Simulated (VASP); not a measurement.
Input of a VASP 6.6.1 run:

Contents of INCAR:

```
PREC     = Accurate       # precision mode
ENCUT    = 400            # plane-wave cutoff, eV
EDIFF    = 1E-6           # SCF threshold, eV
ISMEAR   = 1              # smearing method
SIGMA    = 0.1            # smearing width, eV
LREAL    = False          # projectors in reciprocal space
LASPH    = True           # aspherical terms in the spheres
NELM     = 120            # most SCF steps
ALGO     = Normal         # electronic algorithm
ISIF     = 2              # what is computed and relaxed
LWAVE    = False          # write WAVECAR
LCHARG   = False          # write CHGCAR
LDIPOL   = True         
IDIPOL   = 3            
DIPOL    = 0.5 0.5 0.338
GGA      = PE             # functional
NBANDS   = 28             # bands
GGA_COMPAT= False        
NELMDL   = -8
```

Contents of KPOINTS:

```
regular mesh
0
Gamma
  14 14 1
```

Contents of POSCAR:

```
Mo
1.0
    2.7370646249      0.0000000045      0.0000000000
   -0.9123549044      2.5805292653      0.0000000000
    0.0000000000      0.0000000000     24.1066676301
Mo
3
Direct
    0.0000000000      0.0000000000      0.2488937954
    0.5000000000      0.5000000000      0.3360844035
    0.0000000000      0.0000000000      0.4296600645
```

Potentials or basis: VASP PAW PBE potentials, release 64 (Mo_sv).

Run with:

```bash
$ cat potpaw_PBE.64/Mo_sv/POTCAR > POTCAR
$ mpirun -np 1 vasp_std > vasp.out
```

(1) What does it give for the band gap on the k mesh?

(2) What does it give for the largest force?

Answers

(1) zero (bands 21 and 22 overlap by 1.95 eV).

(2) 0.872 eV/Å.

Run time: the PBE single point behind this (3 atoms in its input) took 4.9 min on one MPI rank of Intel Xeon (Emerald Rapids). The host was shared, so the time is rough.
